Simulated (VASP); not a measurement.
Write the native input for VASP 6.6.1 that does the following.

* Task: single point
* Functional: HSE06
* Potentials or basis: VASP PAW PBE potentials, release 64 (W_sv, S)
* Cutoff: 520 eV
* k mesh: 6 × 6 × 1
* Occupations: gaussian, width 0.01 eV
* Spin: no spin polarisation
* Dipole correction: yes
* Grid for exact exchange (PRECFOCK): Normal
* Further INCAR settings: ALGO = Normal; EDIFF = 1e-06; NBANDS = 20
* Share of exact exchange: 0.25
* Screening parameter: 0.2079 1/Å

WS2, a slab with vacuum:

```xyz
3
Lattice="3.2439 0.0000 0.0000 -1.6220 2.7542 0.0000 0.0000 0.0000 30.8326" Properties=species:S:1:pos:R:3 pbc="T T T"
W     0.0000    1.8323    9.0000
S     1.6220    0.9200   10.5487
S     1.6220    0.9200    7.4513
```

This cell differs from its parent crystal: uniaxial x strain +2.0%.

These files were run (other wordings do the same):

POSCAR

```
WS2
1.0
    3.2439172508      0.0000000000      0.0000000000
   -1.6219586254      2.7542301441      0.0000000000
    0.0000000000      0.0000000000     30.8325707176
W S
1 2
Direct
    0.3326249740      0.6652499481      0.2918991116
    0.6670208463      0.3340416926      0.3421274711
    0.6670208463      0.3340416926      0.2416707521
```

INCAR.step1

```
ALGO = Normal ; DIPOL = 0.5 0.5 0.292
EDIFF = 1E-5 ; ENCUT = 520
GGA = PE ; IDIPOL = 3
ISIF = 2 ; ISMEAR = 0
LASPH = T ; LCHARG = F
LDIPOL = T ; LREAL = F
LWAVE = T ; NBANDS = 20
NELM = 60 ; PREC = Accurate
SIGMA = 0.01
```

INCAR.step2

```
ALGO = Normal ; DIPOL = 0.5 0.5 0.292
EDIFF = 1E-6 ; ENCUT = 520
GGA = PE ; HFSCREEN = 0.2079
IDIPOL = 3 ; ISIF = 2
ISMEAR = 0 ; ISTART = 1
LASPH = T ; LCHARG = F
LDIPOL = T ; LHFCALC = T
LREAL = F ; LWAVE = F
NBANDS = 20 ; NELM = 60
PREC = Accurate ; PRECFOCK = Normal
SIGMA = 0.01
```

KPOINTS

```
k-points
0
Gamma
  6 6 1
```

Potentials or basis: VASP PAW PBE potentials, release 64 (W_sv, S).

The run is started by

```console
$ cat potpaw_PBE.64/W_sv/POTCAR potpaw_PBE.64/S/POTCAR > POTCAR
$ cp INCAR.step1 INCAR
$ mpirun -np 1 vasp_std > vasp.out
$ cp INCAR.step2 INCAR
$ mpirun -np 1 vasp_std > vasp.out
```

Results of the run:

```yaml
Largest_force: 0.247 eV/Å
Band_gap_on_the_k_mesh: 2.05 eV (least direct gap 2.14 eV)
```

Caveat: the cell differs from its parent crystal (uniaxial x strain +2.0%); the PAW data sets were made with another functional, which shifts forces and pressure a little; spin-orbit coupling is left out, which moves the levels of the heavy elements.

It took 48 min on 1 thread of Intel(R) Xeon(R) Platinum 8488C (Sapphire Rapids) (shared host), peak memory 0.57 GiB.
